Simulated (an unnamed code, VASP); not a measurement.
## ZrSi7 in VASP and in the unnamed code

File INCAR:

```
  PREC = Accurate
  ENCUT = 600
  EDIFF = 1E-6
  ISMEAR = 0
  SIGMA = 0.2
  LREAL = F
  LASPH = T
  NELM = 100
  ALGO = Normal
  ISIF = 3
  LWAVE = F
  LCHARG = F
  GGA = PE
  IBRION = 2
  NSW = 36
  EDIFFG = -0.08
```

KPOINTS

```
regular mesh
0
Gamma
  3 3 4
```

POSCAR

```
ZrSi7
1.0
    6.0131679600      0.0000000000      0.0000000000
   -3.0065839800      5.2075562100      0.0000000000
    0.0000000000      0.0000000000      4.7929128900
Zr Si
1 7
Direct
    0.0000000000      0.0000000000      0.0000000000
    0.4996277400      0.9992554800      0.0000000000
    0.4996277400      0.5003722600      0.0000000000
    0.0007445200      0.5003722600      0.0000000000
    0.3392522600      0.1696261300      0.5000000000
    0.8303738700      0.1696261300      0.5000000000
    0.8303738700      0.6607477400      0.5000000000
    0.3333333300      0.6666666700      0.5000000000
```

Input for the unnamed code:

```yaml
crystal:
  lattice:
    - [6.01316796, 0.0, 0.0]
    - [-3.00658398, 5.20755621, 0.0]
    - [0.0, 0.0, 4.79291289]
  atoms:
    - { symbol: Zr, position: [0.0, 0.0, 0.0] }
    - { symbol: Si, position: [0.49962774, 0.99925548, 0.0] }
    - { symbol: Si, position: [0.49962774, 0.50037226, 0.0] }
    - { symbol: Si, position: [0.00074452, 0.50037226, 0.0] }
    - { symbol: Si, position: [0.33925226, 0.16962613, 0.5] }
    - { symbol: Si, position: [0.83037387, 0.16962613, 0.5] }
    - { symbol: Si, position: [0.83037387, 0.66074774, 0.5] }
    - { symbol: Si, position: [0.33333333, 0.66666667, 0.5] }
basis:
  ecutwfc: 420
kpoints:
  mp_grid: { grid: [3, 3, 4] }
hamiltonian:
  xc: pbe
scf:
  occupations: { method: gaussian, width: 0.2 }
  lower_state_search: "off"
output:
  forces: true
  stress: true
  eigenvalues: true
relax:
  adjacent_minimum: "off"
  f_tol: 0.08
  max_steps: 16
  cell: { stress_tol: 0.8 }
```

Change from the starting cell: species swapped into the Mg7Sn type (P-6m2, No. 187).

Alike in both runs: task relaxation of cell and atoms; functional PBE; k mesh 3 × 3 × 4; occupations gaussian, width 0.2 eV; no spin polarisation.

|  | VASP | unnamed code |
| --- | --- | --- |
| version | VASP 6.6.1 | unnamed code |
| potentials or method | VASP PAW PBE potentials, release 64 (Zr_sv, Si), cutoff 600 eV | scalar-relativistic, plane waves, PAW |
| valence electrons in the cell | 40 | 40 |

The unnamed code gave:

- gap on the k mesh at the Fermi level, each at its own relaxed structure (eV): none
- relaxed volume (Å³/atom): 15.88
- relaxed cell length with the largest relative difference (Å): 5.307

Question: What did VASP give for the same quantities?

Answer: gap on the k mesh at the Fermi level, each at its own relaxed structure (eV): none; relaxed volume (Å³/atom): 15.86; relaxed cell length with the largest relative difference (Å): 5.304.

A gap of «none» marks a metal or a gap that the smearing closes.

The k mesh is coarse, so the values compare programs but aren't converged. Noted on VASP's run: the volume moved by over 15 %.

Time and hardware:

|  | VASP | unnamed code |
| --- | --- | --- |
| wall time | not given | 19 s |
| run on | 1 core | 1 thread |
| processor | AMD EPYC 7R43 (Zen 3) | AMD EPYC 9R45 (Zen 5) |
| launch command | `mpirun -np 1 vasp_std > vasp.out` | `dft run input.yaml --threads 1 --pin off --max-ram 2560MiB --backend cpu --events-out ev --progress --plain --runs-dir out` |

Each run was timed once on a shared host, so it is rough. The unnamed code's time covers its whole relaxation, of 12 steps. The unnamed code was a development build. These times show the scale of the cost.
